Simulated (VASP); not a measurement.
# K (P6_3/mmc) in VASP: notebook

Runs on K. Level: PBEsol. Tasks: single point.

All numbers are computed with VASP 6.6.1; they aren't measurements. Logs are shortened: lines on timing, memory, paths and dates and some standing lists are left out, and cuts for length are marked.

## Step 1: The cell of the first run

Symmetry: P6_3/mmc, No. 194, hexagonal system. Conventional cell: a = 3.397 Å, b = 3.397 Å, c = 5.548 Å, α = 90.00°, β = 90.00°, γ = 120.00°. K (site symmetry -6m2) has 12 K at 3.40 Å within 4.5 Å.

This isn't the form of K at room conditions, which is bcc.

## Step 2: Single point, PBEsol

INCAR

```
ALGO = Fast
EDIFF = 1E-6
ENCUT = 520
GGA = PS
ISIF = 2
ISMEAR = 0
LASPH = True
LCHARG = True
LELF = True
LREAL = False
LVHAR = True
LWAVE = False
NBANDS = 16
NELM = 100
PREC = Accurate
SIGMA = 0.1
```

KPOINTS

```
k-points
0
Gamma
  6 6 4
```

POSCAR

```
K
1.0
    3.3972737333      0.0000000000      0.0000000000
   -1.6986368667      2.9421253566      0.0000000000
    0.0000000000      0.0000000000      5.5482846015
K
2
Direct
    0.3333333333      0.6666666667      0.2500000000
    0.6666666667      0.3333333333      0.7500000000
```

Potentials or basis: VASP PAW PBE potentials, release 64 (K_sv).

The run is started by

```console
cat potpaw_PBE.64/K_sv/POTCAR > POTCAR
mpirun -np 1 vasp_std > vasp.out
```

OUTCAR:

```text
EDIFF = 1E-6
   ENCUT = 520
   GGA = PS
   ISIF = 2
   ISMEAR = 0
   LASPH = True
   LREAL = False
   NELM = 100
   PREC = Accurate

 ion  position               nearest neighbor table
   1  0.333  0.667  0.250-   2 3.40   2 3.40   2 3.40   2 3.40   2 3.40   2 3.40
   2  0.667  0.333  0.750-   1 3.40   1 3.40   1 3.40   1 3.40   1 3.40   1 3.40

  LATTYP: Found a hexagonal cell.
 ALAT       =     3.3972737333
 C/A-ratio  =     1.6331579487

  Lattice vectors:

 A1 = (   3.3972737333,   0.0000000000,   0.0000000000)
 A2 = (  -1.6986368667,   2.9421253566,   0.0000000000)
 A3 = (   0.0000000000,   0.0000000000,   5.5482846015)

Analysis of symmetry for initial positions (statically):
=====================================================================
 Subroutine PRICEL returns:
 Original cell was already a primitive cell.

 Routine SETGRP: Setting up the symmetry group for a
 hexagonal supercell.

 Subroutine GETGRP returns: Found 24 space group operations
 (whereof 12 operations were pure point group operations)
 out of a pool of 24 trial point group operations.

The static configuration has the point symmetry D_3d.
 The point group associated with its full space group is D_6h.

Analysis of symmetry for dynamics (positions and initial velocities):
=====================================================================
 Subroutine PRICEL returns:
 Original cell was already a primitive cell.

 Routine SETGRP: Setting up the symmetry group for a
 hexagonal supercell.

 Subroutine GETGRP returns: Found 24 space group operations
 (whereof 12 operations were pure point group operations)
 out of a pool of 24 trial point group operations.

The dynamic configuration has the point symmetry D_3d.
 The point group associated with its full space group is D_6h.

 Subroutine INISYM returns: Found 24 space group operations
 (whereof 12 operations are pure point group operations),
 and found     1 'primitive' translations

----------------------------------------------------------------------------------------

                                     Primitive cell

  volume of cell :      55.4562

  direct lattice vectors                    reciprocal lattice vectors
     3.397273733  0.000000000  0.000000000     0.294353673  0.169945172  0.000000000
    -1.698636867  2.942125357  0.000000000     0.000000000  0.339890344  0.000000000
     0.000000000  0.000000000  5.548284601     0.000000000  0.000000000  0.180235888

  length of vectors
     3.397273733  3.397273733  5.548284601     0.339890344  0.339890344  0.180235888

[... 77 lines left out ...]
   LREAL  =      F    real-space projection
   EDIFFG = 0.1E-04   stopping-criterion for IOM
   NSW    =      0    number of steps for IOM
   IBRION =     -1    ionic relax: 0-MD 1-quasi-New 2-CG
   NFREE  =      0    steps in history (QN), initial steepest desc. (CG)
   ISIF   =      2    stress and relaxation
   ISYM   =      2    0-nonsym 1-usesym 2-fastsym
   POTIM  = 0.5000    time-step for ionic-motion
   TEBEG  =    0.0;   TEEND  =   0.0 temperature during run
   PSTRESS=    0.0 pullay stress
   NELECT =      18.0000    total number of electrons
   NUPDOWN=      -1.0000    fix difference up-down
   EMIN   =  10.00;   EMAX   =-10.00  energy-range for DOS
   EFERMI =   0.00;   METHOD = LEGACY
   ISMEAR =     0;   SIGMA  =   0.10  broadening in eV -4-tet -1-fermi 0-gaus
   EFERMI_NEDOS =   21; number of points for ismear=-14 and -15
   IALGO  =     68    algorithm
   IMIX   =      4    mixing-type and parameters
     AMIX     =   0.40;   BMIX     =  1.00
     AMIX_MAG =   1.60;   BMIX_MAG =  1.00
  volume/ion in A,a.u.               =      27.73       187.12
  Fermi-wavevector in a.u.,A,eV,Ry     =   1.125077  2.126087 17.222226  1.265798
  Thomas-Fermi vector in A             =   2.261752
   LORBIT       =      0    0 simple, 1 ext, 2 COOP (PROOUT), +10 PAW based schemes
   GGA     = PS    functional components
   LHFCALC =     F    Hartree Fock is set to
   AEXX    =    0.0000 exact exchange contribution
   IVDW    =     0    specifies the selected vdW correction
   LEPSILON=     F    determine dielectric tensor
   LRPA    =     F    only Hartree local field effects (RPA)
 non-spin polarized calculation
 RMM-DIIS sequential band-by-band and
 Gauss-broadening in eV      SIGMA  =   0.10
  energy-cutoff  :      520.00
  volume of cell :       55.46
 maximum number of plane-waves:      1520
 NGX is ok and might be reduce to    28
   NGX = 13   NGY = 13   NGZ = 21

 number of electron      17.9999999 magnetization

 Free energy of the ion-electron system (eV)
  ---------------------------------------------------
  ext. energy  EPLUGINS =         0.00000000
  ---------------------------------------------------
  free energy    TOTEN  =         0.20166634 eV

  energy without entropy =        0.21680637  energy(sigma->0) =        0.20923636

 E-fermi :   3.4628     XC(G=0):  -8.8457

 val. band max:        3.4245182275   @ k =   0.3333   0.1667   0.2500
 cond. band min:       3.4885871690   @ k =   0.3333   0.1667   0.0000
 fundamental gap:      0.0640689415
 Fermi energy:         3.4627994345

 k-point     1 :       0.0000    0.0000    0.0000
  band No.  band energies     occupation
      1     -28.9631      2.00000
      2     -28.7364      2.00000
      3     -13.1802      2.00000
      4     -12.0188      2.00000
      5     -12.0188      2.00000
      6     -11.8712      2.00000
[... 376 lines left out ...]
      3     -12.8918      2.00000
      4     -12.8918      2.00000
      5     -12.6412      2.00000
      6     -12.6412      2.00000
[... 8 lines left out ...]
     15       8.7183      0.00000
     16       8.7183      0.00000

------------------------ aborting loop because EDIFF is reached ----------------------------------------

  FORCE on cell =-STRESS in cart. coord.  units (eV):
  Direction    XX          YY          ZZ          XY          YZ          ZX
  --------------------------------------------------------------------------------------
  -------------------------------------------------------------------------------------
  Total        6.0928277      6.0928277      6.2338872     -0.0000000      0.0000000      0.0000000
  in kB      176.0268985    176.0268985    180.1022247     -0.0000000      0.0000000      0.0000000
  external PRESSURE =     177.3853405 kB  Pullay stress =       0.0000000 kB

 VOLUME and BASIS-vectors are now :
 -----------------------------------------------------------------------------
  energy-cutoff  :      520.00
  volume of cell :       55.46
      direct lattice vectors                 reciprocal lattice vectors
     3.397273733  0.000000000  0.000000000     0.294353673  0.169945172  0.000000000
    -1.698636867  2.942125357  0.000000000     0.000000000  0.339890344  0.000000000
     0.000000000  0.000000000  5.548284601     0.000000000  0.000000000  0.180235888

 POSITION                                       TOTAL-FORCE (eV/Angst)
 -----------------------------------------------------------------------------------
     -0.00000      1.96142      1.38707         0.000000     -0.000000     -0.000000
      1.69864      0.98071      4.16121        -0.000000      0.000000      0.000000
 -----------------------------------------------------------------------------------
    total drift:                               -0.000000      0.000000     -0.000000

  FREE ENERGIE OF THE ION-ELECTRON SYSTEM (eV)
  ---------------------------------------------------
  free  energy   TOTEN  =         0.2016663417 eV

  energy  without entropy=        0.2168063737  energy(sigma->0) =        0.20923636
```

Wall time 18 s (1 thread of Intel Xeon 6975P-C (Granite Rapids), shared host); peak memory 0.17 GiB.

Results:

- Free energy: 0.2017 eV
- Pressure: 17.7 GPa
- Band gap on the k mesh: zero (bands 9 and 10 overlap by 2.93 eV)

Caveat: the cell stands under pressure; the PAW data sets were made with another functional, which shifts forces and pressure a little.

## Step 3: Single point, PBEsol

This run uses another cell than the first one, of 70.16 Å³/atom.

INCAR

```
SYSTEM = K
ALGO = Fast ; EDIFF = 1E-6
ENCUT = 520 ; GGA = PS
ISIF = 2 ; ISMEAR = 0
LASPH = .TRUE. ; LCHARG = .FALSE.
LREAL = .FALSE. ; LWAVE = .FALSE.
NBANDS = 16 ; NELM = 80
PREC = Accurate ; SIGMA = 0.1
```

KPOINTS

```
k-points
0
G
  6 6 4
  0 0 0
```

POSCAR

```
K
1.0
    4.6668633348      0.0000000000      0.0000000000
   -2.3334316674      4.0416222039      0.0000000000
    0.0000000000      0.0000000000      7.4392133941
K
2
Direct
    0.3333333333      0.6666666667      0.2500000000
    0.6666666667      0.3333333333      0.7500000000
```

Potentials or basis: VASP PAW PBE potentials, release 64 (K_sv).

The run is started by

```console
cat potpaw_PBE.64/K_sv/POTCAR > POTCAR
mpirun -np 1 vasp_std > vasp.out
```

OUTCAR:

```text
SYSTEM = K
   EDIFF = 1E-6
   ENCUT = 520
   GGA = PS
   ISIF = 2
   ISMEAR = 0
   LASPH = .TRUE.
   LREAL = .FALSE.
   NELM = 80
   PREC = Accurate

 ion  position               nearest neighbor table
   1  0.333  0.667  0.250-
   2  0.667  0.333  0.750-

  LATTYP: Found a hexagonal cell.
 ALAT       =     4.6668633348
 C/A-ratio  =     1.5940499776

  Lattice vectors:

[... 581 lines left out ...]
     15       4.4841      0.00000
     16       4.4846      0.00000

------------------------ aborting loop because EDIFF is reached ----------------------------------------

  FORCE on cell =-STRESS in cart. coord.  units (eV):
  Direction    XX          YY          ZZ          XY          YZ          ZX
  --------------------------------------------------------------------------------------
  -------------------------------------------------------------------------------------
  Total        0.0528088      0.0528088      0.0076438      0.0000000      0.0000000      0.0000000
  in kB        0.6029889      0.6029889      0.0872791      0.0000000      0.0000000      0.0000000
  external PRESSURE =       0.4310856 kB  Pullay stress =       0.0000000 kB

 VOLUME and BASIS-vectors are now :
 -----------------------------------------------------------------------------
  energy-cutoff  :      520.00
  volume of cell :      140.32
      direct lattice vectors                 reciprocal lattice vectors
     4.666863335  0.000000000  0.000000000     0.214276684  0.123712701  0.000000000
    -2.333431667  4.041622204  0.000000000     0.000000000  0.247425402  0.000000000
     0.000000000  0.000000000  7.439213394     0.000000000  0.000000000  0.134422814

 POSITION                                       TOTAL-FORCE (eV/Angst)
 -----------------------------------------------------------------------------------
     -0.00000      2.69441      1.85980         0.000000      0.000000      0.000000
      2.33343      1.34721      5.57941        -0.000000     -0.000000      0.000000
 -----------------------------------------------------------------------------------
    total drift:                               -0.000000      0.000000     -0.000000

  FREE ENERGIE OF THE ION-ELECTRON SYSTEM (eV)
  ---------------------------------------------------
  free  energy   TOTEN  =        -2.2741432026 eV

  energy  without entropy=       -2.2714981160  energy(sigma->0) =       -2.27282066
```

It took 25 s on 1 thread of Intel Xeon 6975P-C (Granite Rapids), shared host; peak memory 0.25 GiB.

What came out:

| Item | Value |
| --- | --- |
| Free energy | -2.2741 eV |
| Pressure | 0.0 GPa |
| Band gap on the k mesh | zero (bands 9 and 10 overlap by 2.65 eV) |

Caveat: the PAW data sets were made with another functional, which shifts forces and pressure a little.

The gap in the log of VASP goes by the Fermi energy; the results here count the filled bands.